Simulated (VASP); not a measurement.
# HfMo (Cmmm) in VASP: single point with r2SCAN

Aim: the single point of HfMo with r2SCAN.

Program: VASP 6.6.1. These are calculated values, not measurements. Logs are shortened: lines on timing, memory, paths and dates and some standing lists are left out, and cuts for length are marked.

### 1 The cell of the first run

Symmetry: Cmmm, No. 65, orthorhombic system. Conventional cell: a = 3.342 Å, b = 4.945 Å, c = 4.447 Å, α = 90.00°, β = 90.00°, γ = 90.00°. Within 3.7 Å of Hf (site symmetry mmm) lie 8 Mo at 2.78 to 3.33 Å and 6 Hf at 2.98 to 3.34 Å. Mo (site symmetry mmm) has 8 Hf at 2.78 to 3.33 Å and 6 Mo at 2.98 to 3.34 Å within 3.7 Å.

### 2 Single point, r2SCAN

File POSCAR:

```
HfMo
1.0
    1.6712035000     -2.4724670000      0.0000000000
    1.6712035000      2.4724670000      0.0000000000
    0.0000000000      0.0000000000      4.4470110000
Hf Mo
1 1
Direct
    0.0000000000      0.0000000000      0.0000000000
    0.5000000000      0.5000000000      0.5000000000
```

File INCAR.step1:

```
SYSTEM = HfMo
PREC = Accurate ; ENCUT = 550
ISMEAR = 0 ; SIGMA = 0.15
LREAL = .False. ; LASPH = .True.
NELM = 120 ; NBANDS = 19
GGA = PE ; ALGO = Normal
EDIFF = 1E-5 ; LWAVE = .True.
LCHARG = .False. ; GGA_COMPAT = .False.
```

File INCAR.step2:

```
SYSTEM = HfMo
PREC = Accurate ; ENCUT = 550
EDIFF = 1E-6 ; ISMEAR = 0
SIGMA = 0.15 ; LREAL = .False.
LASPH = .True. ; NELM = 120
ALGO = Normal ; ISIF = 2
LWAVE = .False. ; LCHARG = .False.
METAGGA = R2SCAN ; LMIXTAU = .True.
NBANDS = 19 ; ISTART = 1
GGA_COMPAT = .False.
```

File KPOINTS:

```
regular mesh
0
Gamma
  20 20 12
  0 0 0
```

Potentials or basis: VASP PAW PBE potentials, release 64 (Hf_pv, Mo_sv).

Run with:

```console
> cat potpaw_PBE.64/Hf_pv/POTCAR potpaw_PBE.64/Mo_sv/POTCAR > POTCAR
> cp INCAR.step1 INCAR
> mpirun -np 1 vasp_std > vasp.out
> cp INCAR.step2 INCAR
> mpirun -np 1 vasp_std > vasp.out
```

OUTCAR:

```text
SYSTEM = HfMo
   PREC = Accurate
   ENCUT = 550
   EDIFF = 1E-6
   ISMEAR = 0
   LREAL = .False.
   LASPH = .True.
   NELM = 120
   ISIF = 2
   METAGGA = R2SCAN
   ISTART = 1

 ion  position               nearest neighbor table
   1  0.000  0.000  0.000-   2 2.78   2 2.78   2 2.78   2 2.78   2 3.33   2 3.33   2 3.33   2 3.33

   2  0.500  0.500  0.500-   1 2.78   1 2.78   1 2.78   1 2.78   1 3.33   1 3.33   1 3.33   1 3.33

  LATTYP: Found a base centered orthorhombic cell.
 ALAT       =     3.3424070000
 B/A-ratio  =     1.4794529810
 C/A-ratio  =     1.3304815960

  Lattice vectors:

 A1 = (   1.6712035000,  -2.4724670000,   0.0000000000)
 A2 = (   1.6712035000,   2.4724670000,   0.0000000000)
 A3 = (   0.0000000000,   0.0000000000,   4.4470110000)

Analysis of symmetry for initial positions (statically):
=====================================================================
 Subroutine PRICEL returns:
 Original cell was already a primitive cell.

 Routine SETGRP: Setting up the symmetry group for a
 base centered orthorhombic supercell.

 Subroutine GETGRP returns: Found  8 space group operations
 (whereof  8 operations were pure point group operations)
 out of a pool of  8 trial point group operations.

The static configuration has the point symmetry D_2h.

Analysis of symmetry for dynamics (positions and initial velocities):
=====================================================================
 Subroutine PRICEL returns:
 Original cell was already a primitive cell.

 Routine SETGRP: Setting up the symmetry group for a
 base centered orthorhombic supercell.

 Subroutine GETGRP returns: Found  8 space group operations
 (whereof  8 operations were pure point group operations)
 out of a pool of  8 trial point group operations.

The dynamic configuration has the point symmetry D_2h.

 Subroutine INISYM returns: Found  8 space group operations
 (whereof  8 operations are pure point group operations),
 and found     1 'primitive' translations

----------------------------------------------------------------------------------------

                                     Primitive cell

  volume of cell :      36.7501

  direct lattice vectors                    reciprocal lattice vectors
     1.671203500 -2.472467000  0.000000000     0.299185587 -0.202227168  0.000000000
     1.671203500  2.472467000  0.000000000     0.299185587  0.202227168  0.000000000
     0.000000000  0.000000000  4.447011000     0.000000000  0.000000000  0.224870143

  length of vectors
     2.984294591  2.984294591  4.447011000     0.361120261  0.361120261  0.224870143

  position of ions in fractional coordinates (direct lattice)
     0.000000000  0.000000000  0.000000000
     0.500000000  0.500000000  0.500000000

  ion indices of the primitive-cell ions
   primitive index   ion index
                 1           1
                 2           2

----------------------------------------------------------------------------------------

 KPOINTS: regular mesh

Automatic generation of k-mesh.
 Grid dimensions read from file:
 generate k-points for:   20   20   12

 Generating k-lattice:

  Cartesian coordinates                     Fractional coordinates (reciprocal lattice)
     0.014959279 -0.010111358  0.000000000     0.050000000  0.000000000  0.000000000
     0.014959279  0.010111358  0.000000000     0.000000000  0.050000000  0.000000000
     0.000000000  0.000000000  0.018739179     0.000000000  0.000000000  0.083333333

  Length of vectors
     0.018056013  0.018056013  0.018739179

  Shift w.r.t. Gamma in fractional coordinates (k-lattice)
     0.000000000  0.000000000  0.000000000

 Subroutine IBZKPT returns following result:
 ===========================================

 Found    777 irreducible k-points:

 Following reciprocal coordinates:
            Coordinates               Weight
  0.000000  0.000000  0.000000      1.000000
  0.050000  0.000000  0.000000      4.000000
  0.100000  0.000000  0.000000      4.000000
  0.150000  0.000000  0.000000      4.000000
  0.200000  0.000000  0.000000      4.000000
  0.250000  0.000000  0.000000      4.000000
[... 16 lines left out ...]
 -0.400000  0.050000  0.000000      4.000000
 -0.350000  0.050000  0.000000      4.000000
 [... further k-points ...]
   k-points           NKPTS =    777   k-points in BZ     NKDIM =    777   number of bands    NBANDS=     19
   number of dos      NEDOS =    301   number of ions     NIONS =      2
   total plane-waves  NPLWV =  20736
   dimension x,y,z NGX =    24 NGY =   24 NGZ =   36
   dimension x,y,z NGXF=    48 NGYF=   48 NGZF=   72
   ions per type =               1   1
   NGX,Y,Z   is equivalent  to a cutoff of  13.37, 13.37, 13.46 a.u.
   NGXF,Y,Z  is equivalent  to a cutoff of  26.74, 26.74, 26.92 a.u.
 SYSTEM =  HfMo
   PREC   = accura    normal or accurate (medium, high low for compatibility)
   ISTART =      1    job   : 0-new  1-cont  2-samecut
   ICHARG =      0    charge: 1-file 2-atom 10-const
   ISPIN  =      1    spin polarized calculation?
   LNONCOLLINEAR =      F non collinear calculations
   LSORBIT =      F    spin-orbit coupling
   LASPH  =      T    aspherical Exc in radial PAW
   ENCUT  =  550.0 eV  40.42 Ry    6.36 a.u.   5.71  5.71  8.50*2*pi/ulx,y,z
   NELM   =    120;   NELMIN=  2; NELMDL=  0     # of ELM steps
   EDIFF  = 0.1E-05   stopping-criterion for ELM
   LREAL  =      F    real-space projection
   EDIFFG = 0.1E-04   stopping-criterion for IOM
   NSW    =      0    number of steps for IOM
   IBRION =     -1    ionic relax: 0-MD 1-quasi-New 2-CG
   NFREE  =      0    steps in history (QN), initial steepest desc. (CG)
   ISIF   =      2    stress and relaxation
   ISYM   =      2    0-nonsym 1-usesym 2-fastsym
   POTIM  = 0.5000    time-step for ionic-motion
   TEBEG  =    0.0;   TEEND  =   0.0 temperature during run
   PSTRESS=    0.0 pullay stress
   NELECT =      24.0000    total number of electrons
   NUPDOWN=      -1.0000    fix difference up-down
   EMIN   =  10.00;   EMAX   =-10.00  energy-range for DOS
   EFERMI =   0.00;   METHOD = LEGACY
   ISMEAR =     0;   SIGMA  =   0.15  broadening in eV -4-tet -1-fermi 0-gaus
   EFERMI_NEDOS =   21; number of points for ismear=-14 and -15
   IALGO  =     38    algorithm
   IMIX   =      4    mixing-type and parameters
     AMIX     =   0.40;   BMIX     =  1.00
     AMIX_MAG =   1.60;   BMIX_MAG =  1.00
  volume/ion in A,a.u.               =      18.38       124.00
  Fermi-wavevector in a.u.,A,eV,Ry     =   1.420341  2.684055 27.447958  2.017368
  Thomas-Fermi vector in A             =   2.541266
   LORBIT       =      0    0 simple, 1 ext, 2 COOP (PROOUT), +10 PAW based schemes
   METAGGA = R2SCAN    functional components
   LHFCALC =     F    Hartree Fock is set to
   AEXX    =    0.0000 exact exchange contribution
   IVDW    =     0    specifies the selected vdW correction
   LEPSILON=     F    determine dielectric tensor
   LRPA    =     F    only Hartree local field effects (RPA)
 non-spin polarized calculation
 Gauss-broadening in eV      SIGMA  =   0.15
  energy-cutoff  :      550.00
  volume of cell :       36.75
 maximum number of plane-waves:      1099
   NGX = 11   NGY = 11   NGZ = 17

 number of electron      23.9999998 magnetization

 Free energy of the ion-electron system (eV)
  ---------------------------------------------------
  ext. energy  EPLUGINS =         0.00000000
  ---------------------------------------------------
  free energy    TOTEN  =       -71.05408071 eV

  energy without entropy =      -71.03241620  energy(sigma->0) =      -71.04324845

 E-fermi :   7.7131     XC(G=0): -13.3891

 val. band max:        7.7125982668   @ k =   0.2000   0.0000   0.4167
 cond. band min:       7.7142277856   @ k =   0.3500   0.0500   0.3333
 fundamental gap:      0.0016295189
 Fermi energy:         7.7131152751

 k-point     1 :       0.0000    0.0000    0.0000
  band No.  band energies     occupation
      1     -54.4602      2.00000
      2     -27.9383      2.00000
      3     -27.6208      2.00000
      4     -27.5349      2.00000
      5     -23.1274      2.00000
      6     -22.9150      2.00000
[... 11 lines left out ...]
     18      13.4410      0.00000
     19      15.9442      0.00000

 k-point     2 :       0.0500    0.0000    0.0000
  band No.  band energies     occupation
      1     -54.4589      2.00000
      2     -27.9347      2.00000
      3     -27.6275      2.00000
      4     -27.5415      2.00000
      5     -23.1282      2.00000
      6     -22.9286      2.00000
[... 11 lines left out ...]
     18      13.4414      0.00000
     19      16.0322      0.00000

 k-point     3 :       0.1000    0.0000    0.0000
  band No.  band energies     occupation
      1     -54.4552      2.00000
      2     -27.9243      2.00000
      3     -27.6510      2.00000
      4     -27.5565      2.00000
      5     -23.1304      2.00000
      6     -22.9766      2.00000
[... 11 lines left out ...]
     18      13.4284      0.00000
     19      16.3154      0.00000

 k-point     4 :       0.1500    0.0000    0.0000
  band No.  band energies     occupation
      1     -54.4493      2.00000
      2     -27.9080      2.00000
      3     -27.6966      2.00000
      4     -27.5705      2.00000
      5     -23.1340      2.00000
      6     -23.0652      2.00000
[... 11 lines left out ...]
     18      13.3667      0.00000
     19      16.8166      0.00000

 k-point     5 :       0.2000    0.0000    0.0000
  band No.  band energies     occupation
      1     -54.4418      2.00000
      2     -27.8874      2.00000
      3     -27.7608      2.00000
      4     -27.5809      2.00000
      5     -23.1841      2.00000
      6     -23.1386      2.00000
[... 11 lines left out ...]
     18      13.2360      0.00000
     19      17.5120      0.00000

 k-point     6 :       0.2500    0.0000    0.0000
  band No.  band energies     occupation
      1     -54.4336      2.00000
      2     -27.8643      2.00000
      3     -27.8347      2.00000
      4     -27.5890      2.00000
      5     -23.3170      2.00000
      6     -23.1439      2.00000
[... 11 lines left out ...]
     18      13.0592      0.00000
     19      18.3483      0.00000

 k-point     7 :       0.3000    0.0000    0.0000
  band No.  band energies     occupation
      1     -54.4253      2.00000
      2     -27.9093      2.00000
      3     -27.8411      2.00000
      4     -27.5956      2.00000
      5     -23.4487      2.00000
      6     -23.1492      2.00000
[... 11 lines left out ...]
     18      13.3519      0.00000
     19      18.0234      0.00000

 k-point     8 :       0.3500    0.0000    0.0000
  band No.  band energies     occupation
      1     -54.4178      2.00000
      2     -27.9765      2.00000
      3     -27.8200      2.00000
      4     -27.6009      2.00000
      5     -23.5658      2.00000
      6     -23.1542      2.00000
[... 256 lines left out ...]
 k-point    20 :       0.4500    0.0500    0.0000
  band No.  band energies     occupation
      1     -54.4068      2.00000
      2     -28.0646      2.00000
      3     -27.7887      2.00000
      4     -27.6200      2.00000
      5     -23.7178      2.00000
      6     -23.1616      2.00000
[... 11 lines left out ...]
     18      14.1229      0.00000
     19      17.3336      0.00000

 k-point    21 :       0.5000    0.0500    0.0000
  band No.  band energies     occupation
      1     -54.4059      2.00000
      2     -28.0729      2.00000
      3     -27.7889      2.00000
      4     -27.6182      2.00000
      5     -23.7298      2.00000
      6     -23.1579      2.00000
[... 11 lines left out ...]
     18      14.2074      0.00000
     19      17.2371      0.00000

 k-point    22 :      -0.4500    0.0500    0.0000
  band No.  band energies     occupation
      1     -54.4077      2.00000
      2     -28.0580      2.00000
      3     -27.7963      2.00000
      4     -27.6148      2.00000
      5     -23.7023      2.00000
      6     -23.1526      2.00000
[... 11 lines left out ...]
     18      14.1843      0.00000
     19      17.3819      0.00000

 k-point    23 :      -0.4000    0.0500    0.0000
  band No.  band energies     occupation
      1     -54.4119      2.00000
      2     -28.0211      2.00000
      3     -27.8102      2.00000
      4     -27.6102      2.00000
      5     -23.6374      2.00000
      6     -23.1463      2.00000
[... 11 lines left out ...]
     18      13.9209      0.00000
     19      17.6105      0.00000

 k-point    24 :      -0.3500    0.0500    0.0000
  band No.  band energies     occupation
      1     -54.4182      2.00000
      2     -27.9657      2.00000
      3     -27.8293      2.00000
      4     -27.6049      2.00000
      5     -23.5404      2.00000
      6     -23.1397      2.00000
[... 11 lines left out ...]
     18      13.4503      0.00000
     19      17.9243      0.00000

 [... further k-points ...]
[... 5 lines left out ...]
  --------------------------------------------------------------------------------------
  -------------------------------------------------------------------------------------
  Total       -0.1932727     -0.6451434     -0.4996908      0.0000000      0.0000000      0.0000000
  in kB       -8.4260325    -28.1260554    -21.7848148      0.0000000      0.0000000      0.0000000
  external PRESSURE =     -19.4456343 kB  Pullay stress =       0.0000000 kB

 VOLUME and BASIS-vectors are now :
 -----------------------------------------------------------------------------
  energy-cutoff  :      550.00
  volume of cell :       36.75
      direct lattice vectors                 reciprocal lattice vectors
     1.671203500 -2.472467000  0.000000000     0.299185587 -0.202227168  0.000000000
     1.671203500  2.472467000  0.000000000     0.299185587  0.202227168  0.000000000
     0.000000000  0.000000000  4.447011000     0.000000000  0.000000000  0.224870143

 POSITION                                       TOTAL-FORCE (eV/Angst)
 -----------------------------------------------------------------------------------
      0.00000      0.00000      0.00000         0.000000     -0.000000      0.000000
      1.67120      0.00000      2.22351        -0.000000      0.000000      0.000000
 -----------------------------------------------------------------------------------
    total drift:                                0.000000      0.000000     -0.000000

  FREE ENERGIE OF THE ION-ELECTRON SYSTEM (eV)
  ---------------------------------------------------
  free  energy   TOTEN  =       -71.0540807072 eV

  energy  without entropy=      -71.0324161995  energy(sigma->0) =      -71.04324845
```

Run time: 36 min. Hardware: 1 thread of Intel Xeon 8259CL, shared host; peak memory 0.67 GiB.

Results:

```yaml
Free_energy: -71.0541 eV
Pressure: -1.9 GPa
Band_gap_on_the_k_mesh: zero (bands 12 and 13 overlap by 2.71 eV)
```

Stress tensor (GPa, compression positive):
```
-0.84  0.00  0.00
 0.00 -2.81  0.00
 0.00  0.00 -2.18
```

Caveat: the PAW data sets were made with another functional, which shifts forces and pressure a little; spin-orbit coupling is left out, which moves the levels of the heavy elements.
